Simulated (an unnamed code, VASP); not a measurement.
# Two plane-wave programs on Zr2Si2C

```
Zr Si C
1.0
     3.51566    0.00000    0.00000
    -1.75783    3.04465    0.00000
     0.00000    0.00000    7.42200
Zr Si C
2 2 1
Direct
  0.33333 0.66667 0.83278
  0.66667 0.33333 0.16722
  0.33333 0.66667 0.42468
  0.66667 0.33333 0.57532
  0.00000 0.00000 0.00000
```

Change from the starting cell: species swapped into the BaMg2Sb2 type (P-3m1, No. 164).

Alike in both runs: functional PBE; k mesh 12 × 12 × 6; occupations gaussian, width 0.1 eV; no spin polarisation.

The unnamed code relaxed the structure, and its values are those at the end. VASP's run is a single point on that final structure, the one shown.

|  | VASP | unnamed code |
| --- | --- | --- |
| version | VASP 6.6.1 | unnamed code |
| potentials or method | VASP PAW PBE potentials, release 64 (Zr_sv, Si, C) | scalar-relativistic, plane waves, PAW |
| plane-wave cutoff (eV) | 520 | 420 |
| valence electrons in the cell | 36 | 36 |

|  | VASP | unnamed code | unnamed code less VASP |
| --- | --- | --- | --- |
| gap on the k mesh at the Fermi level (eV) | none | none | - |
| pressure (GPa) | 0.0 | 0.0 | -0.06 |
| rms of the force components (eV/Å) | 0.007 | 0.000 | -0.0063 |

A gap of «none» marks a metal or a gap that the smearing closes.

Run times:

- unnamed code: 30 s of wall time on 1 thread of an AMD EPYC 9R45 (Zen 5), started by `dft run input.yaml --threads 1 --pin off --max-ram 2560MiB --backend cpu --events-out ev --progress --plain --runs-dir out`.

Each time is that of a single run on a host shared with other jobs, which can slow it. The unnamed code's time covers its whole relaxation, of 6 steps. The unnamed code was a development build. These times show the scale of the cost.
